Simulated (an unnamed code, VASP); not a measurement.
One calculation of CoSi2, two programs

INCAR

```
ALGO = Fast
EDIFF = 1E-6
ENCUT = 520
GGA = PS
ISIF = 2
ISMEAR = 0
LASPH = True
LCHARG = False
LREAL = False
LWAVE = False
NBANDS = 46
NELM = 60
PREC = Accurate
SIGMA = 0.15
```

Contents of KPOINTS:

```
k-points
0
Gamma
  12 12 5
```

Contents of POSCAR:

```
CoSi2
1.0
   -2.6562539695     -2.6562539695      0.0000000000
    2.6562539695     -2.6562539695      0.0000000000
   -0.5312507939     -0.5312507939     10.6250158778
Co Si
4 8
Direct
    0.4625000000      0.5000000000      0.1875000000
   -0.0875000000      0.0000000000      0.4375000000
    0.3625000000      0.5000000000      0.6875000000
   -0.1875000000      0.0000000000      0.9375000000
    0.4875000000      0.0000000000      0.0625000000
   -0.0625000000      0.5000000000      0.3125000000
    0.3875000000      0.0000000000      0.5625000000
   -0.1625000000      0.5000000000      0.8125000000
    0.4375000000      0.0000000000      0.3125000000
   -0.1125000000      0.5000000000      0.5625000000
    0.3375000000      0.0000000000      0.8125000000
   -0.0125000000      0.5000000000      0.0625000000
```

Input for the unnamed code:

```yaml
crystal:
  lattice:
    - [-2.6562539695, -2.6562539695, 0.0]
    - [2.6562539695, -2.6562539695, 0.0]
    - [-0.5312507939, -0.5312507939, 10.6250158778]
  atoms:
    - { symbol: Co, position: [0.4625, 0.5, 0.1875] }
    - { symbol: Co, position: [-0.0875, 0.0, 0.4375] }
    - { symbol: Co, position: [0.3625, 0.5, 0.6875] }
    - { symbol: Co, position: [-0.1875, 0.0, 0.9375] }
    - { symbol: Si, position: [0.4875, 0.0, 0.0625] }
    - { symbol: Si, position: [-0.0625, 0.5, 0.3125] }
    - { symbol: Si, position: [0.3875, 0.0, 0.5625] }
    - { symbol: Si, position: [-0.1625, 0.5, 0.8125] }
    - { symbol: Si, position: [0.4375, 0.0, 0.3125] }
    - { symbol: Si, position: [-0.1125, 0.5, 0.5625] }
    - { symbol: Si, position: [0.3375, 0.0, 0.8125] }
    - { symbol: Si, position: [-0.0125, 0.5, 0.0625] }
basis:
  ecutwfc: 420
kpoints:
  mp_grid: { grid: [12, 12, 5] }
hamiltonian:
  xc: pbesol
scf:
  occupations: { method: gaussian, width: 0.15 }
output:
  forces: true
  stress: true
  eigenvalues: true
```

Alike in both runs: task single point; functional PBEsol; k mesh 12 × 12 × 5; occupations gaussian, width 0.15 eV; no spin polarisation.

```csv
,VASP,unnamed code
version,VASP 6.6.1,unnamed code
potentials or method,"VASP PAW PBE potentials, release 64 (Co, Si)","scalar-relativistic, plane waves, PAW"
plane-wave cutoff (eV),520,420
valence electrons in the cell,68,100
```

|  | VASP | unnamed code | unnamed code less VASP |
| --- | --- | --- | --- |
| gap on the k mesh at the Fermi level (eV) | none | none | - |
| pressure (GPa) | 7.1 | 6.9 | -0.27 |
| traceless stress, the component that is largest in VASP (GPa) | 10.68 | 10.50 | -0.176 |
| rms of the force components (eV/Å) | 2.779 | 2.702 | -0.0766 |

VASP's potentials were made for PBE, not for PBEsol. Atom by atom the forces differ by 0.078 eV/Å (rms over components). A gap of «none» marks a metal or a gap that the smearing closes. VASP's potentials hold 68 valence electrons a cell and the unnamed code's 100, so a difference there can come from the potentials and not from the codes.

Time and hardware:

|  | unnamed code | VASP |
| --- | --- | --- |
| wall time | 121 s | not given |
| run on | 2 threads | 1 core |
| processor | Arm Neoverse V1 | virtual AMD Turin |
| launch command | `dft run input.yaml --threads 2 --pin off --max-ram 5120MiB --backend cpu --events-out ev --progress --plain --runs-dir out` | `mpirun -np 1 vasp_std > vasp.out` |

Each run was timed once on a host shared with other jobs, which can slow it. A time includes anything else that the run computed. The unnamed code was a development build. These times show the scale of the cost.
